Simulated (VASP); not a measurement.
# GaAs (Imm2) in VASP: G0W0 quasiparticle levels with PBEsol

Aim: the G0W0 quasiparticle levels of GaAs with PBEsol.

Everything below comes from runs of VASP 6.6.1. Logs are shortened: lines on timing, memory, paths and dates and some standing lists are left out, and cuts for length are marked.

## (1) The cell of the first run

It takes space group Imm2 (No. 44, orthorhombic). Conventional cell: a = 3.962 Å, b = 4.025 Å, c = 5.602 Å, α = 90.00°, β = 90.00°, γ = 90.00°. Ga (site symmetry mm2) has 4 As at 2.43 to 2.44 Å within 3.2 Å. Within 3.2 Å of As (site symmetry mm2) lie 4 Ga at 2.43 to 2.44 Å.

## (2) G0W0 quasiparticle levels, PBEsol

File POSCAR:

```
GaAs
1.0
    0.0223272578      2.8235503888      2.8012231310
    2.8235503888      0.0223272578      2.8012231310
    2.8458776466      2.8458776466      0.0000000000
Ga As
1 1
Direct
    0.0011708937      0.0011708937     -0.0011708937
    0.2488291063      0.2488291063      0.2511708937
```

File INCAR.step1:

```
SYSTEM = GaAs
ALGO = Normal
EDIFF = 1E-8
ENCUT = 500
GGA = PS
ISMEAR = 0
LASPH = .True.
LCHARG = .False.
LREAL = .False.
LWAVE = .True.
NELM = 60
PREC = Accurate
SIGMA = 0.01
```

File INCAR.step2:

```
SYSTEM = GaAs
ALGO = Exact
EDIFF = 1E-8
ENCUT = 500
GGA = PS
ISMEAR = 0
ISTART = 1
LASPH = .True.
LCHARG = .False.
LOPTICS = .True.
LREAL = .False.
LWAVE = .True.
NBANDS = 253
NELM = 1
PREC = Accurate
SIGMA = 0.01
```

File INCAR.step3:

```
SYSTEM = GaAs
ALGO = EVGW0
EDIFF = 1E-8
ENCUT = 500
ENCUTGW = 180.0
GGA = PS
ISMEAR = 0
ISTART = 1
LASPH = .True.
LCHARG = .False.
LREAL = .False.
LWAVE = .False.
NBANDS = 253
NBANDSGW = 17
NELMGW = 1
NOMEGA = 96
OMEGAMAX = 20
PREC = Accurate
PRECFOCK = Fast
SIGMA = 0.01
```

File KPOINTS:

```
k-points
0
Gamma
  4 4 4
  0 0 0
```

Potentials or basis: VASP PAW PBE potentials, release 64 (Ga_d_GW, As_GW).

Run with:

```bash
cat potpaw_PBE.64/Ga_d_GW/POTCAR potpaw_PBE.64/As_GW/POTCAR > POTCAR
cp INCAR.step1 INCAR
mpirun -np 1 vasp_std > vasp.out
cp INCAR.step2 INCAR
mpirun -np 1 vasp_std > vasp.out
cp INCAR.step3 INCAR
mpirun -np 1 vasp_std > vasp.out
```

OUTCAR:

```text
SYSTEM = GaAs
   EDIFF = 1E-8
   ENCUT = 500
   ENCUTGW = 180.0
   GGA = PS
   ISMEAR = 0
   ISTART = 1
   LASPH = .True.
   LREAL = .False.
   NELMGW = 1
   PREC = Accurate
   PRECFOCK = Fast

 ion  position               nearest neighbor table
   1  0.001  0.001  0.999-   2 2.43   2 2.43   2 2.44   2 2.44
   2  0.249  0.249  0.251-   1 2.43   1 2.43   1 2.44   1 2.44

  LATTYP: Found a body centered orthorhombic cell.
 ALAT       =     3.9615277431
 B/A-ratio  =     1.0159410777
 C/A-ratio  =     1.4142135624

  Lattice vectors:

 A1 = (   2.8235503888,   0.0223272578,  -2.8012231310)
 A2 = (  -2.8235503888,  -0.0223272578,  -2.8012231310)
 A3 = (   0.0223272578,   2.8235503888,   2.8012231310)

Analysis of symmetry for initial positions (statically):
=====================================================================
 Subroutine PRICEL returns:
 Original cell was already a primitive cell.

 Routine SETGRP: Setting up the symmetry group for a
 body centered orthorhombic supercell.

 Subroutine GETGRP returns: Found  4 space group operations
 (whereof  4 operations were pure point group operations)
 out of a pool of  8 trial point group operations.

The static configuration has the point symmetry C_2v.

Analysis of symmetry for dynamics (positions and initial velocities):
=====================================================================
 Subroutine PRICEL returns:
 Original cell was already a primitive cell.

 Routine SETGRP: Setting up the symmetry group for a
 body centered orthorhombic supercell.

 Subroutine GETGRP returns: Found  4 space group operations
 (whereof  4 operations were pure point group operations)
 out of a pool of  8 trial point group operations.

The dynamic configuration has the point symmetry C_2v.

 Subroutine INISYM returns: Found  4 space group operations
 (whereof  4 operations are pure point group operations),
 and found     1 'primitive' translations

----------------------------------------------------------------------------------------

                                     Primitive cell

  volume of cell :      44.6624

  direct lattice vectors                    reciprocal lattice vectors
     0.022327258  2.823550389  2.801223131    -0.178493457  0.178493457  0.178493457
     2.823550389  0.022327258  2.801223131     0.178493457 -0.178493457  0.178493457
     2.845877647  2.845877647  0.000000000     0.175692725  0.175692725 -0.178493457

  length of vectors
     3.977409500  3.977409500  4.024678765     0.309159736  0.309159736  0.305934277

  position of ions in fractional coordinates (direct lattice)
     0.001170894  0.001170894  0.998829106
     0.248829106  0.248829106  0.251170894

  ion indices of the primitive-cell ions
   primitive index   ion index
                 1           1
                 2           2

----------------------------------------------------------------------------------------

 KPOINTS: k-points

Automatic generation of k-mesh.
 Grid dimensions read from file:
 generate k-points for:    4    4    4

 Generating k-lattice:

  Cartesian coordinates                     Fractional coordinates (reciprocal lattice)
    -0.044623364  0.044623364  0.044623364     0.250000000 -0.000000000  0.000000000
     0.044623364 -0.044623364  0.044623364    -0.000000000  0.250000000  0.000000000
     0.043923181  0.043923181 -0.044623364     0.000000000  0.000000000  0.250000000

  Length of vectors
     0.077289934  0.077289934  0.076483569

  Shift w.r.t. Gamma in fractional coordinates (k-lattice)
     0.000000000  0.000000000  0.000000000

 Subroutine IBZKPT returns following result:
 ===========================================

 Found     18 irreducible k-points:

 Following reciprocal coordinates:
            Coordinates               Weight
  0.000000  0.000000  0.000000      1.000000
  0.250000 -0.000000  0.000000      4.000000
  0.500000 -0.000000  0.000000      2.000000
  0.250000  0.250000  0.000000      2.000000
  0.500000  0.250000  0.000000      4.000000
 -0.250000  0.250000  0.000000      2.000000
[... 10 lines left out ...]
  0.250000  0.250000  0.500000      2.000000
 -0.250000  0.250000  0.500000      2.000000
   k-points           NKPTS =     18   k-points in BZ     NKDIM =     64   number of bands    NBANDS=    253
   number of dos      NEDOS =    301   number of ions     NIONS =      2
   total plane-waves  NPLWV =  27000
   dimension x,y,z NGX =    30 NGY =   30 NGZ =   30
   dimension x,y,z NGXF=    60 NGYF=   60 NGZF=   60
   ions per type =               1   1
   NGX,Y,Z   is equivalent  to a cutoff of  12.54, 12.54, 12.39 a.u.
   NGXF,Y,Z  is equivalent  to a cutoff of  25.08, 25.08, 24.78 a.u.
 SYSTEM =  GaAs
   PREC   = accura    normal or accurate (medium, high low for compatibility)
   ISTART =      1    job   : 0-new  1-cont  2-samecut
   ICHARG =      0    charge: 1-file 2-atom 10-const
   ISPIN  =      1    spin polarized calculation?
   LNONCOLLINEAR =      F non collinear calculations
   LSORBIT =      F    spin-orbit coupling
   LASPH  =      T    aspherical Exc in radial PAW
   ENCUT  =  500.0 eV  36.75 Ry    6.06 a.u.   7.25  7.25  7.34*2*pi/ulx,y,z
   NELM   =     60;   NELMIN=  2; NELMDL=  0     # of ELM steps
   EDIFF  = 0.1E-07   stopping-criterion for ELM
   LREAL  =      F    real-space projection
   EDIFFG = 0.1E-06   stopping-criterion for IOM
   NSW    =      0    number of steps for IOM
   IBRION =     -1    ionic relax: 0-MD 1-quasi-New 2-CG
   NFREE  =      0    steps in history (QN), initial steepest desc. (CG)
   ISIF   =      0    stress and relaxation
   ISYM   =      3    0-nonsym 1-usesym 2-fastsym
   POTIM  = 0.5000    time-step for ionic-motion
   TEBEG  =    0.0;   TEEND  =   0.0 temperature during run
   PSTRESS=    0.0 pullay stress
   NELECT =      18.0000    total number of electrons
   NUPDOWN=      -1.0000    fix difference up-down
   EMIN   =  10.00;   EMAX   =-10.00  energy-range for DOS
   EFERMI =   0.00;   METHOD = LEGACY
   ISMEAR =     0;   SIGMA  =   0.01  broadening in eV -4-tet -1-fermi 0-gaus
   EFERMI_NEDOS =   21; number of points for ismear=-14 and -15
   IALGO  =     38    algorithm
   IMIX   =      4    mixing-type and parameters
     AMIX     =   0.40;   BMIX     =  1.00
     AMIX_MAG =   1.60;   BMIX_MAG =  1.00
  volume/ion in A,a.u.               =      22.33       150.70
  Fermi-wavevector in a.u.,A,eV,Ry     =   1.209257  2.285164 19.895819  1.462301
  Thomas-Fermi vector in A             =   2.344840
   LORBIT       =      0    0 simple, 1 ext, 2 COOP (PROOUT), +10 PAW based schemes
   GGA     = PS    functional components
   LHFCALC =     T    Hartree Fock is set to
   PRECFOCK=fast      Normal, Fast or Accurate (Low or Medium for compatibility)
   ENCUT4O =  -1.0   cutoff for four orbital integrals eV
   NKREDX  =     1    reduce k-point grid by
   NKREDY  =     1    reduce k-point grid by
   NKREDZ  =     1    reduce k-point grid by
   AEXX    =    1.0000 exact exchange contribution
   HFSCREEN=    0.0000 screening length (either q_TF or 0.3 A-1)
   HFSCREENC=   0.0000 screening length for correlation (either q_TF or 0.3 A-1)
   ENCUTFOCK=  -1.0 apply spherical cutoff to Coloumb kernel
   IVDW    =     0    specifies the selected vdW correction
   LEPSILON=     F    determine dielectric tensor
   LRPA    =     F    only Hartree local field effects (RPA)
   LRPAFORCE           =     F    calculate RPA forces
   ENCUTGW             = 180.0    cutoff for response function in eV
   ENCUTGWSOFT         = 144.0    soft cutoff for Coulomb kernel in GW response function in eV
   ENCUTLF             =  -1.0    cutoff for local field effects
   NELMGW              =     1    number of iterations in solving QP/BSE equation
   NELMHF              =     1    number of iterations in the inner HF iteration
   NKREDLFX            =     1    NKREDLFY  =   1   NKREDLFZ  =   1
 non-spin polarized calculation
 Gauss-broadening in eV      SIGMA  =   0.01
  energy-cutoff  :      500.00
  volume of cell :       44.66
 maximum number of plane-waves:      1151
 NGX is ok and might be reduce to    30
  NGX = 16; NGY = 16; NGZ = 16
   NGX = 15   NGY = 15   NGZ = 15
 maximum number of plane-waves:       259

 QP shifts <psi_nk| G(iteration)W_0 |psi_nk>: iteration 1
 for sc-GW calculations column KS-energies equals QP-energies in previous step
 and V_xc(KS)=  KS-energies - (<T + V_ion + V_H > + <T+V_H+V_ion>^1  + <V_x>^1)

 k-point   1 :       0.0000    0.0000    0.0000
  band No.  KS-energies  QP-energies   sigma(KS)   V_xc(KS)     V^pw_x(r,r')   Z            occupation Imag(sigma)

      1     -10.9814     -13.0934     -24.8300     -21.6726     -35.0040       0.6689       2.0000       0.1723
      2     -10.9814     -13.0934     -24.8300     -21.6726     -35.0040       0.6689       2.0000       0.1723
      3     -10.9814     -13.0934     -24.8300     -21.6726     -35.0040       0.6689       2.0000       0.1723
      4     -10.9001     -13.0383     -24.9631     -21.7762     -35.1180       0.6709       2.0000       0.1458
      5     -10.9001     -13.0383     -24.9631     -21.7762     -35.1180       0.6709       2.0000       0.1458
      6      -8.9642      -9.3183     -11.8308     -11.2600     -18.1207       0.6204       2.0000       0.8332
[... 9 lines left out ...]
     16      14.0397      13.9988     -10.0426      -9.9872      -4.5243       0.7402       0.0000      -0.2769
     17      15.1945      15.0843      -8.1425      -7.9960      -2.2429       0.7522       0.0000      -0.4333

 k-point   2 :       0.2500   -0.0000    0.0000
  band No.  KS-energies  QP-energies   sigma(KS)   V_xc(KS)     V^pw_x(r,r')   Z            occupation Imag(sigma)

      1     -11.0273     -13.0905     -24.5186     -21.4294     -34.6324       0.6679       2.0000       0.1890
      2     -10.9695     -13.0826     -24.8536     -21.6950     -35.0314       0.6690       2.0000       0.1704
      3     -10.9695     -13.0826     -24.8536     -21.6950     -35.0314       0.6690       2.0000       0.1704
      4     -10.8995     -13.0361     -24.9621     -21.7769     -35.1202       0.6708       2.0000       0.1456
      5     -10.8995     -13.0361     -24.9621     -21.7769     -35.1202       0.6708       2.0000       0.1456
      6      -8.2447      -8.6448     -12.2552     -11.6450     -18.3624       0.6557       2.0000       0.8014
[... 9 lines left out ...]
     16      12.8883      12.8274      -9.3523      -9.2713      -3.9905       0.7511       0.0000      -0.2495
     17      15.8121      15.8640      -9.0676      -9.1365      -2.9390       0.7528       0.0000      -0.4742

 k-point   3 :       0.5000   -0.0000    0.0000
  band No.  KS-energies  QP-energies   sigma(KS)   V_xc(KS)     V^pw_x(r,r')   Z            occupation Imag(sigma)
[... 295 lines left out ...]
      1     -11.0585     -13.0912     -24.3698     -21.3216     -34.4614       0.6669       2.0000       0.1974
      2     -10.9561     -13.0744     -24.8840     -21.7202     -35.0654       0.6695       2.0000       0.1685
      3     -10.9561     -13.0744     -24.8840     -21.7202     -35.0654       0.6695       2.0000       0.1685
      4     -10.9010     -13.0327     -24.9517     -21.7719     -35.1104       0.6704       2.0000       0.1457
      5     -10.9010     -13.0327     -24.9517     -21.7719     -35.1104       0.6704       2.0000       0.1457
      6      -7.3133      -7.7224     -12.6669     -12.0592     -18.4765       0.6731       2.0000       0.7095
[... 9 lines left out ...]
     16      16.4198      16.4923      -9.7527      -9.8500      -3.4124       0.7444       0.0000      -0.5533
     17      17.0269      16.9977      -8.5631      -8.5236      -2.5363       0.7414       0.0000      -0.4973

 k-point  18 :      -0.2500    0.2500    0.5000
  band No.  KS-energies  QP-energies   sigma(KS)   V_xc(KS)     V^pw_x(r,r')   Z            occupation Imag(sigma)

      1     -11.0828     -13.1019     -24.3111     -21.2771     -34.3968       0.6655       2.0000       0.2004
      2     -10.9489     -13.0727     -24.9064     -21.7392     -35.0901       0.6706       2.0000       0.1645
      3     -10.9350     -13.0541     -24.9118     -21.7489     -35.0987       0.6700       2.0000       0.1659
      4     -10.9103     -13.0413     -24.9340     -21.7555     -35.0915       0.6704       2.0000       0.1472
      5     -10.8966     -13.0289     -24.9601     -21.7809     -35.1236       0.6707       2.0000       0.1453
      6      -6.3238      -6.7135     -13.1490     -12.5846     -18.6532       0.6904       2.0000       0.6108
[... 9 lines left out ...]
     16      17.0885      17.1089      -9.7051      -9.7325      -3.4162       0.7426       0.0000      -0.5986
     17      17.5082      17.5287     -10.1619     -10.1900      -3.6121       0.7286       0.0000      -0.5962
```

It took 11 min on 1 thread of Intel Xeon Platinum 8559C (Emerald Rapids), shared host; peak memory 0.73 GiB.

What came out:

```
Quasiparticle gap                                   : 1.38 eV
Least direct quasiparticle gap                      : 1.38 eV
Band gap of the starting levels on the mesh         : 0.46 eV
Least direct gap of the starting levels on the mesh : 0.46 eV
```

Caveat: the k points lie up to 0.49 Å⁻¹ apart; bands, screening cutoff and mesh are small and nothing is extrapolated, so the quasiparticle values aren't converged.
